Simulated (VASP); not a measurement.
B3O: single point with PBE

The system is B3O.

```
B O
1.0
     4.16948    0.00000    0.00000
    -2.08474    3.61088    0.00000
     0.00000    0.00000    3.76670
B O
6 2
Direct
  0.31150 0.31150 0.25000
  0.00000 0.31150 0.75000
  0.68850 0.00000 0.25000
  0.68850 0.68850 0.75000
  0.00000 0.68850 0.25000
  0.31150 0.00000 0.75000
  0.00000 0.00000 0.00000
  0.00000 0.00000 0.50000
```

```json
{
  "Program": "VASP 6.6.1",
  "Task": "single point",
  "Functional": "PBE",
  "Potentials or basis": "VASP PAW PBE potentials, release 64 (B, O)",
  "Cutoff": "600 eV",
  "k mesh": "6 × 6 × 6",
  "Occupations": "gaussian, width 0.1 eV",
  "Spin": "no spin polarisation",
  "Dipole correction": "no",
  "Further INCAR settings": "ALGO = Normal; EDIFF = 1e-06; NBANDS = 25"
}
```

* Pressure: 48.1 GPa
* Largest force: 6.628 eV/Å
* Band gap on the k mesh: zero (bands 15 and 16 overlap by 2.95 eV)

Forces in eV/Å, atoms in the order of the input:
```
B    3.314  5.740  0.000
B   -3.314  5.740  0.000
B   -6.628  0.000  0.000
B   -3.314 -5.740  0.000
B    3.314 -5.740  0.000
B    6.628  0.000  0.000
O    0.000  0.000  0.000
O    0.000  0.000  0.000
```

Stress tensor (GPa, compression positive):
```
24.21  0.00  0.00
 0.00 24.21  0.00
 0.00  0.00 96.01
```

Levels at points of the mesh, in eV from the Fermi level:
| k point | band 12 | band 13 | band 14 | band 15 | band 16 | band 17 | band 18 | band 19 |
| --- | --- | --- | --- | --- | --- | --- | --- | --- |
| (0.00, 0.00, 0.00) | -3.85 | -3.06 | -2.45 | -0.11 | -0.11 | 1.54 | 1.54 | 2.51 |
| (0.50, 0.00, 0.00) | -3.02 | -2.19 | -0.86 | -0.56 | -0.54 | -0.49 | 1.11 | 2.54 |
| (0.00, 0.00, 0.50) | -3.28 | -3.28 | -3.28 | -1.53 | -1.53 | 3.03 | 3.03 | 3.03 |
| (0.50, 0.00, 0.50) | -5.60 | -1.33 | -1.33 | -0.11 | -0.11 | 1.30 | 1.30 | 4.21 |

Run time: 70 s on 1 thread of Intel(R) Xeon(R) Processor (Emerald Rapids) (shared host), peak memory 0.19 GiB.

Caveat: the stress differs along the axes, from 24 to 96 GPa; forces of over 1 eV/Å act on the atoms, so gaps and moduli don't describe the material at rest.
